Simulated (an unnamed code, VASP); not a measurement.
# Two plane-wave programs on Cu

```xyz
2
Lattice="-1.4733 1.4733 1.3820 1.4733 -1.4733 1.3820 2.9465 2.9465 0.0000" Properties=species:S:1:pos:R:3 pbc="T T T"
Cu   -0.1614    0.1614    0.0000
Cu    1.6346    1.3119    1.3820
```

Alike in both runs: functional PBE; k mesh 20 × 20 × 12; occupations gaussian, width 0.15 eV; no spin polarisation.

The unnamed code relaxed the structure, and its values are those at the end. VASP's run is a single point on that final structure, the one shown.

```csv
,VASP,unnamed code
version,VASP 6.6.1,unnamed code
potentials or method,"VASP PAW PBE potentials, release 64 (Cu)","scalar-relativistic, plane waves, PAW"
plane-wave cutoff (eV),520,520
valence electrons in the cell,22,38
```

VASP gave:

- gap on the k mesh at the Fermi level (eV): none
- pressure (GPa): 1.4

Q: What did the unnamed code give for the same quantities?

A: gap on the k mesh at the Fermi level (eV): none; pressure (GPa): 0.1.

A gap of «none» marks a metal or a gap that the smearing closes. VASP's potentials hold 22 valence electrons a cell and the unnamed code's 38, so a difference there can come from the potentials and not from the codes. The unnamed code's warnings: stress scf threshold loose.

Run times:

- unnamed code: 134 s of wall time on 2 threads of an Arm Neoverse N1, started by `dft run input.yaml --threads 2 --pin off --max-ram 4096MiB --backend cpu --events-out ev --progress --plain --runs-dir out`.

Each time is that of a single run on a host shared with other jobs, which can slow it. The unnamed code's time covers its whole relaxation, of 5 steps. The unnamed code was a development build.
